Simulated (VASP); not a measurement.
Wanted: the native input for a VASP 6.6.1 run.

- Task: single point
- Functional: PBE
- Potentials or basis: VASP PAW PBE potentials, release 64 (As)
- Cutoff: 520 eV
- k mesh: 4 × 6 × 1
- Occupations: gaussian, width 0.01 eV
- Spin: no spin polarisation
- Dipole correction: yes
- Further INCAR settings: ALGO = Normal; EDIFF = 1e-06; NBANDS = 18

The structure of As lies in POSCAR:

```
As
1.0
    4.8073445447      0.0000000000      0.0000000000
    0.0000000000      3.6338992125      0.0000000000
    0.0000000000      0.0000000000     28.2703730404
As
4
Direct
    0.0760356201      0.0000000000      0.3777315117
    0.4239643799      0.5000000000      0.3777315117
    0.5760356201      0.5000000000      0.2943501751
    0.9239643799      0.0000000000      0.2943501751
```

One way to write it, as run:

INCAR

```
PREC = Accurate ; ENCUT = 520
EDIFF = 1E-6 ; ISMEAR = 0
SIGMA = 0.01 ; LREAL = False
LASPH = True ; NELM = 80
ALGO = Normal ; ISIF = 2
LWAVE = False ; LCHARG = True
LDIPOL = True ; IDIPOL = 3
DIPOL = 0.5 0.5 0.336 ; GGA = PE
LELF = True ; LVHAR = True
LVACPOTAV = True ; NBANDS = 18
```

KPOINTS

```
Automatic mesh
0
Gamma
  4 6 1
```

Potentials or basis: VASP PAW PBE potentials, release 64 (As).

Run with:

```bash
$ cat potpaw_PBE.64/As/POTCAR > POTCAR
$ mpirun -np 1 vasp_std > vasp.out
```

It gave:

```yaml
Largest_force: 0.405 eV/Å
Band_gap_on_the_k_mesh: 0.91 eV, direct
```

It took 2 min on 1 thread of Intel Xeon 6975P-C, on a shared host, peak memory 0.5 GiB.
